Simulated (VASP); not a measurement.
Wanted: the native input for a VASP 6.6.1 run.

* Task: single point
* Functional: PBEsol
* Potentials or basis: VASP PAW PBE potentials, release 64 (Pb_d)
* Cutoff: 500 eV
* k mesh: 14 × 14 × 14
* Occupations: gaussian, width 0.1 eV
* Spin: no spin polarisation
* Dipole correction: no
* Further INCAR settings: ALGO = Normal; EDIFF = 1e-06; NBANDS = 13

The structure of Pb lies in POSCAR:

```
Pb
1.0
    0.0000000000      2.4918354841      2.4918354841
    2.4918354841      0.0000000000      2.4918354841
    2.4918354841      2.4918354841      0.0000000000
Pb
1
Direct
    0.0000000000      0.0000000000      0.0000000000
```

The input as run:

INCAR

```
SYSTEM = Pb
PREC = Accurate
ENCUT = 500
EDIFF = 1E-6
ISMEAR = 0
SIGMA = 0.1
LREAL = .FALSE.
LASPH = .TRUE.
NELM = 120
ALGO = Normal
ISIF = 2
LWAVE = .FALSE.
LCHARG = .TRUE.
GGA = PS
LELF = .TRUE.
LVHAR = .TRUE.
NBANDS = 13
GGA_COMPAT = .FALSE.
```

KPOINTS

```
regular mesh
0
G
  14 14 14
  0 0 0
```

Potentials or basis: VASP PAW PBE potentials, release 64 (Pb_d).

Launch:

```bash
$ cat potpaw_PBE.64/Pb_d/POTCAR > POTCAR
$ mpirun -np 1 vasp_std > vasp.out
```

Results of the run:

| Quantity | Value |
| --- | --- |
| Pressure | -1.4 GPa |
| Band gap on the k mesh | zero (bands 7 and 8 overlap by 8.78 eV) |

Caveat: the PAW data sets were made with another functional, which shifts forces and pressure a little; spin-orbit coupling is left out, which moves the levels of the heavy elements.

Run time: 22 s on 1 thread of Intel(R) Xeon(R) Processor (Emerald Rapids), on a shared host, peak memory 0.18 GiB.
